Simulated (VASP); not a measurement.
# HfO2: relaxation of cell and atoms with PBE

HfO2:

```
CELL_PARAMETERS angstrom
3.55802 0.00000 0.00000
0.00000 3.55802 0.00000
0.00000 0.00000 5.17186
ATOMIC_POSITIONS crystal
Hf 0.50000 0.50000 0.50000
Hf 0.00000 0.00000 0.00000
O 0.00000 0.50000 0.69721
O 0.50000 0.00000 0.30279
O 0.50000 0.00000 0.80279
O 0.00000 0.50000 0.19721
```

```yaml
Program: VASP 6.6.1
Task: relaxation of cell and atoms
Functional: PBE
Potentials_or_basis: VASP PAW PBE potentials, release 64 (Hf_pv, O)
Cutoff: 600 eV
k_mesh: 5 × 5 × 4
Occupations: gaussian, width 0.02 eV
Spin: no spin polarisation
Dipole_correction: no
Further_INCAR_settings: ALGO = Normal; EDIFF = 1e-07; IBRION = 2; EDIFFG = -0.01; NSW = 60; ISIF = 3
```

| Quantity | Value |
| --- | --- |
| Relaxed volume | 11.22 Å³/atom |
| Relaxed cell | a = 3.588 Å, b = 3.588 Å, c = 5.227 Å, α = 90.00°, β = 90.00°, γ = 90.00° |
| Space group after relaxing (to 0.1 Å) | P4_2/nmc (No. 137) |
| Energy gained by relaxing | 5.3 meV/atom |
| Ionic steps | 9 |
| Pressure after relaxing | -0.1 GPa |
| Largest force after relaxing | 0.004 eV/Å |
| Band gap on the k mesh | 4.68 eV (least direct gap 4.76 eV) |

Forces on the atoms (eV/Å):
```
Hf   0.000  0.000  0.000
Hf   0.000  0.000  0.000
O    0.000  0.000 -0.004
O    0.000  0.000  0.004
O    0.000  0.000  0.004
O    0.000  0.000 -0.004
```

Step by step:
```tsv
step	energy change (eV)	largest force (eV/Å)	pressure (GPa)	volume (Å³)
1	0.0000	0.0978	6.26	65.47
2	0.0415	0.2383	-8.53	69.60
3	-0.0305	0.0430	-0.02	67.06
4	-0.0305	0.0404	0.10	67.03
5	-0.0308	0.0366	0.10	67.06
6	-0.0314	0.0246	0.08	67.16
7	-0.0315	0.0190	0.07	67.20
8	-0.0317	0.0095	-0.05	67.26
9	-0.0317	0.0042	-0.11	67.29
```

Final structure:
```
Hf O
1.0
     3.58817    0.00000    0.00000
     0.00000    3.58817    0.00000
     0.00000    0.00000    5.22659
Hf O
2 4
Direct
  0.50000 0.50000 0.50000
  0.00000 0.00000 0.00000
  0.00000 0.50000 0.69514
  0.50000 0.00000 0.30486
  0.50000 0.00000 0.80486
  0.00000 0.50000 0.19514
```

Levels at points of the mesh, in eV from the valence-band top:
```tsv
k point	band 18	band 19	band 20	band 21	band 22	band 23	band 24	band 25	band 26
(0.00, 0.00, 0.00)	-1.32	-0.74	-0.14	-0.07	-0.07	4.68	4.69	5.90	6.06
(0.00, 0.00, 0.50)	-2.68	-0.67	-0.67	0.00	0.00	5.31	5.31	5.62	5.62
```

Run time: 110 s on 1 thread of Intel(R) Xeon(R) 6975P-C (Granite Rapids), with other jobs on the host, peak memory 0.2 GiB.

Caveat: spin-orbit coupling is left out, which moves the levels of the heavy elements. A k mesh can miss the band edges.
